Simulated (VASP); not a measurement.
Runs of VASP 6.6.1 on CsI. The structure is that of space group Fm-3m (No. 225), or close to it. The cells are those of the table. 

| task | cell | cutoff (eV) | gap on the mesh (eV) | pressure (GPa) |
| --- | --- | --- | --- | --- |
| electric field gradients | a = 5.613 Å, angles 60.0°, 2 atoms | 400 | 3.80 | -0.2 |
| single point | a = 5.568 Å, angles 60.0°, 2 atoms | 500 | 3.85 | 0.0 |
| single point | a = 5.613 Å, angles 60.0°, 2 atoms | 500 | 3.80 | -0.2 |
| electric field gradients | a = 5.523 Å, angles 60.0°, 2 atoms | 400 | 3.90 | (a) |
| electric field gradients | a = 5.568 Å, angles 60.0°, 2 atoms | 400 | 3.85 | 0.0 |
| electric field gradients | a = 5.476 Å, angles 60.0°, 2 atoms | 400 | 3.95 | 0.4 |
| single point | a = 5.429 Å, angles 60.0°, 2 atoms | 500 | 4.00 | 0.7 |
| single point | a = 5.476 Å, angles 60.0°, 2 atoms | 500 | 3.95 | 0.4 |

Alike in all rows: level PBE; potentials or basis VASP PAW PBE potentials, release 64 (Cs_sv, I); no spin polarisation; k mesh 6 × 6 × 6; smearing fermi-dirac 0.03 eV.

Task: Fill in the values left out.

Result: (a) 0.2.

Caveats: spin-orbit coupling is left out, which moves the levels of the heavy elements.

A k mesh can miss the band edges, and the runs leave out spin-orbit coupling on Cs, I.

Timing: 8 timed runs behind this (inputs of 2 atoms) took 20 to 28 s of wall time each (median 24 s), on one MPI rank of AMD EPYC 7R43 (Zen 3). Launch command: `mpirun -np 1 vasp_std > vasp.out`. The hosts were shared, so the times are rough.
